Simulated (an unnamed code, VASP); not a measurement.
# Two plane-wave programs on WAu

Contents of INCAR:

```
ALGO = Fast
EDIFF = 1E-7
EDIFFG = -0.01
ENCUT = 600
GGA = PE
IBRION = 2
ISIF = 3
ISMEAR = 0
LASPH = T
LCHARG = F
LREAL = F
LWAVE = F
NELM = 80
NSW = 100
PREC = Accurate
SIGMA = 0.1
```

File KPOINTS:

```
k-points
0
Gamma
  18 18 18
```

The input POSCAR:

```
WAu
1.0
    3.2315366514      0.0000000000      0.0000000000
    0.0000000000      3.2315366514      0.0000000000
    0.0000000000      0.0000000000      3.2315366514
W Au
1 1
Direct
    0.0000000000      0.0000000000      0.0000000000
    0.5000000000      0.5000000000      0.5000000000
```

Input for the unnamed code:

```yaml
crystal:
  lattice:
    - [3.2315366514, 0.0, 0.0]
    - [0.0, 3.2315366514, 0.0]
    - [0.0, 0.0, 3.2315366514]
  atoms:
    - { symbol: W, position: [0.0, 0.0, 0.0] }
    - { symbol: Au, position: [0.5, 0.5, 0.5] }
basis:
  ecutwfc: 420
kpoints:
  mp_grid: { grid: [18, 18, 18] }
hamiltonian:
  xc: pbe
scf:
  occupations: { method: gaussian, width: 0.1 }
output:
  forces: true
  stress: true
  eigenvalues: true
relax:
  adjacent_minimum: "off"
  f_tol: 0.01
  max_steps: 80
  cell: { stress_tol: 0.05 }
```

Alike in both runs: task relaxation of cell and atoms; functional PBE; k mesh 18 × 18 × 18; occupations gaussian, width 0.1 eV; no spin polarisation.

```csv
,VASP,unnamed code
version,VASP 6.6.1,unnamed code
potentials or method,"VASP PAW PBE potentials, release 64 (W_sv, Au)","scalar-relativistic, plane waves, PAW"
plane-wave cutoff (eV),600,420
valence electrons in the cell,25,33
```

VASP gave:

- gap on the k mesh at the Fermi level, each at its own relaxed structure (eV): none
- relaxed volume (Å³/atom): 16.87
- relaxed length of the cell vector where the two differ most in proportion (Å): 3.232

**Question.** Estimate the unnamed code's values.

**Answer.** gap on the k mesh at the Fermi level, each at its own relaxed structure (eV): none; relaxed volume (Å³/atom): 16.88; relaxed length of the cell vector where the two differ most in proportion (Å): 3.232.

A gap of «none» marks a metal or a gap that the smearing closes. VASP's potentials hold 25 valence electrons a cell and the unnamed code's 33, so a difference there can come from the potentials and not from the codes.

Spin-orbit coupling is off throughout. Noted on VASP's run: the relaxation stopped at its first step, so nothing moved.

Time and hardware:

|  | unnamed code | VASP |
| --- | --- | --- |
| wall time | 29 s | not given |
| run on | 1 thread | 1 core |
| processor | Arm Neoverse V2 | Intel Xeon 8259CL |
| launch command | `dft run input.yaml --threads 1 --pin off --max-ram 2560MiB --backend cpu --events-out ev --progress --plain --runs-dir out` | `mpirun -np 1 vasp_std > vasp.out` |

Each run was timed once on a shared host, so it is rough. The unnamed code's time covers its whole relaxation, of 4 steps. The unnamed code was a development build. These times show the scale of the cost.
